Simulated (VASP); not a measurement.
# Cl (Fd-3m) in VASP: a series of runs, part 2 of 2

VASP 6.6.1. The steps go on from the part before.

**4. Electric field gradients, PBE (34.73 Å³/atom)**

This run uses another cell than the first one, of 34.73 Å³/atom.

File INCAR:

```
PREC     = Accurate       # precision mode
ENCUT    = 520            # plane-wave cutoff, eV
EDIFF    = 1E-8           # SCF threshold, eV
ISMEAR   = -1             # smearing method
SIGMA    = 0.08           # smearing width, eV
LREAL    = False          # projectors in reciprocal space
LASPH    = True           # aspherical terms in the spheres
NELM     = 100            # most SCF steps
ALGO     = Normal         # electronic algorithm
ISIF     = 2              # what is computed and relaxed
LWAVE    = False          # write WAVECAR
LCHARG   = False          # write CHGCAR
GGA      = PE             # functional
LEFG     = True         
NBANDS   = 14             # bands
```

File KPOINTS:

```
Automatic mesh
0
Gamma
  14 14 14
```

File POSCAR:

```
Cl
1.0
    0.0000000000      3.2625935972      3.2625935972
    3.2625935972      0.0000000000      3.2625935972
    3.2625935972      3.2625935972      0.0000000000
Cl
2
Direct
    0.0000000000      0.0000000000      0.0000000000
    0.2500000000      0.2500000000      0.2500000000
```

Potentials or basis: VASP PAW PBE potentials, release 64 (Cl).

Launch:

```console
> cat potpaw_PBE.64/Cl/POTCAR > POTCAR
> mpirun -np 1 vasp_std > vasp.out
```

OUTCAR:

```text
PREC = Accurate
   ENCUT = 520
   EDIFF = 1E-8
   ISMEAR = -1
   LREAL = False
   LASPH = True
   NELM = 100
   ISIF = 2
   GGA = PE

 ion  position               nearest neighbor table
   1  0.000  0.000  0.000-
   2  0.250  0.250  0.250-

  LATTYP: Found a face centered cubic cell.
 ALAT       =     6.5251871944

  Lattice vectors:

 A1 = (   0.0000000000,   3.2625935972,   3.2625935972)
 A2 = (   3.2625935972,   0.0000000000,   3.2625935972)
 A3 = (   3.2625935972,   3.2625935972,   0.0000000000)

Analysis of symmetry for initial positions (statically):
=====================================================================
 Subroutine PRICEL returns:
 Original cell was already a primitive cell.

 Routine SETGRP: Setting up the symmetry group for a
 face centered cubic supercell.

 Subroutine GETGRP returns: Found 48 space group operations
 (whereof 24 operations were pure point group operations)
[... 594 lines left out ...]
  energy-cutoff  :      520.00
  volume of cell :       69.46
      direct lattice vectors                 reciprocal lattice vectors
     0.000000000  3.262593597  3.262593597    -0.153252308  0.153252308  0.153252308
     3.262593597  0.000000000  3.262593597     0.153252308 -0.153252308  0.153252308
     3.262593597  3.262593597  0.000000000     0.153252308  0.153252308 -0.153252308

 POSITION                                       TOTAL-FORCE (eV/Angst)
 -----------------------------------------------------------------------------------
      0.00000      0.00000      0.00000        -0.000000      0.000000     -0.000000
      1.63130      1.63130      1.63130         0.000000     -0.000000      0.000000
 -----------------------------------------------------------------------------------
    total drift:                                0.000000      0.000000      0.000000

  FREE ENERGIE OF THE ION-ELECTRON SYSTEM (eV)
  ---------------------------------------------------
  free  energy   TOTEN  =        -2.0291451533 eV

  energy  without entropy=       -1.9182393156  energy(sigma->0) =       -1.97369223

 Electric field gradients (V/A^2)
---------------------------------------------------------------------
 ion       V_xx      V_yy      V_zz      V_xy      V_xz      V_yz
---------------------------------------------------------------------
   1      -0.000     0.000     0.000    -0.001    -0.001    -0.001
   2      -0.000     0.000     0.000    -0.001    -0.001    -0.001
---------------------------------------------------------------------

 Electric field gradients after diagonalization (V/A^2)
 (convention: |V_zz| > |V_xx| > |V_yy|)
----------------------------------------------------------------------
 ion       V_xx      V_yy      V_zz     asymmetry (V_yy - V_xx)/ V_zz
----------------------------------------------------------------------
   1       0.001     0.001    -0.001       0.000
   2       0.001     0.001    -0.001       0.000
----------------------------------------------------------------------

           NMR quadrupolar parameters

 Cq : quadrupolar parameter    Cq=e*Q*V_zz/h
 eta: asymmetry parameters     (V_yy - V_xx)/ V_zz
 Q  : nuclear electric quadrupole moment in mb (millibarn)
----------------------------------------------------------------------
 ion       Cq(MHz)       eta       Q (mb)
----------------------------------------------------------------------
   1      -0.000       0.000       1.000
   2      -0.000       0.000       1.000
----------------------------------------------------------------------
```

OSZICAR:

```text
N       E                     dE             d eps       ncg     rms          rms(c)
DAV:   1     0.751439945658E+02    0.75144E+02   -0.54994E+03  2912   0.800E+02
DAV:   2     0.308227174197E+01   -0.72062E+02   -0.68495E+02  4490   0.155E+02
DAV:   3    -0.196927348203E+01   -0.50515E+01   -0.49174E+01  3860   0.423E+01
DAV:   4    -0.202668190569E+01   -0.57408E-01   -0.57357E-01  3836   0.572E+00
DAV:   5    -0.202785680136E+01   -0.11749E-02   -0.11748E-02  3962   0.809E-01    0.540E+00
DAV:   6    -0.202846813374E+01   -0.61133E-03   -0.11119E-03  3866   0.245E-01    0.329E+00
DAV:   7    -0.202915033083E+01   -0.68220E-03   -0.11077E-03  3920   0.257E-01    0.604E-02
DAV:   8    -0.202914099799E+01    0.93328E-05   -0.77849E-05  3794   0.523E-02    0.137E-02
DAV:   9    -0.202914446917E+01   -0.34712E-05   -0.30052E-06  3926   0.125E-02    0.478E-03
DAV:  10    -0.202914503589E+01   -0.56673E-06   -0.10589E-06  3836   0.976E-03    0.216E-03
DAV:  11    -0.202914514888E+01   -0.11298E-06   -0.39126E-08  3932   0.142E-03    0.325E-04
DAV:  12    -0.202914515335E+01   -0.44737E-08   -0.63573E-09  3078   0.797E-04
   1 F= -.20291452E+01 E0= -.19736922E+01  d E =-.110906E+00
```

Wall time 61 s (1 thread of Intel Xeon Platinum 8259CL at 2.50GHz (Skylake/Cascade Lake), shared host); peak memory 0.23 GiB.

Results:

```
Free energy                             : -2.0291 eV
Pressure                                : -0.5 GPa
Band gap on the k mesh                  : zero (bands 7 and 8 overlap by 1.10 eV)
Largest electric field gradient by atom : under 0.05 V/Å² on every atom
```

Levels at points of the mesh, in eV from the Fermi level:
| k point | band 4 | band 5 | band 6 | band 7 | band 8 | band 9 | band 10 | band 11 |
| --- | --- | --- | --- | --- | --- | --- | --- | --- |
| (0.00, 0.00, 0.00) | -2.56 | -2.56 | -0.79 | -0.79 | -0.79 | 6.46 | 10.67 | 10.67 |
| (0.50, 0.00, 0.00) | -2.94 | -2.94 | -0.28 | -0.28 | -0.16 | 8.78 | 9.39 | 10.36 |
| (0.50, 0.50, 0.00) | -3.35 | -1.71 | -1.71 | 0.32 | 0.32 | 8.35 | 8.35 | 12.24 |
